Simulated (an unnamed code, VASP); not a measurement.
# One calculation of FeSi, two programs

```
Fe Si
1.0
     4.35696    0.00000    0.00000
     0.00000    4.35696    0.00000
     0.00000    0.00000    4.35696
Fe Si
4 4
Cartesian
  0.5984 0.5984 0.5984
  1.5801 3.7586 2.7769
  2.7769 1.5801 3.7586
  3.7586 2.7769 1.5801
  3.6657 3.6657 3.6657
  2.8698 0.6913 1.4872
  1.4872 2.8698 0.6913
  0.6913 1.4872 2.8698
```

Alike in both runs: task relaxation of the atoms; functional PBE; k mesh 8 × 8 × 8; occupations gaussian, width 0.01 eV; no spin polarisation.

|  | VASP | unnamed code |
| --- | --- | --- |
| version | VASP 6.6.1 | unnamed code |
| potentials or method | VASP PAW PBE potentials, release 64 (Fe, Si), cutoff 520 eV | scalar-relativistic, all-electron LAPW |

VASP gave:

| Item | Value |
| --- | --- |
| gap on the k mesh at the Fermi level, each at its own relaxed structure (eV) | 0.15 |

Problem. Estimate the unnamed code's values.

Solution. gap on the k mesh at the Fermi level, each at its own relaxed structure (eV): 0.16.

The unnamed code ran all-electron here, and VASP with PAW potentials.

Cost of the runs:

- unnamed code: 183 s of wall time on 4 threads of an Arm Neoverse V2, started by `dft run input.yaml --threads 4 --pin off --max-ram 10240MiB --backend cpu --events-out ev --progress --plain --runs-dir out`.

Each run was timed once on a host shared with other jobs, which can slow it. The unnamed code's time covers its whole relaxation, of 4 steps. The unnamed code was a development build. These times show the scale of the cost.
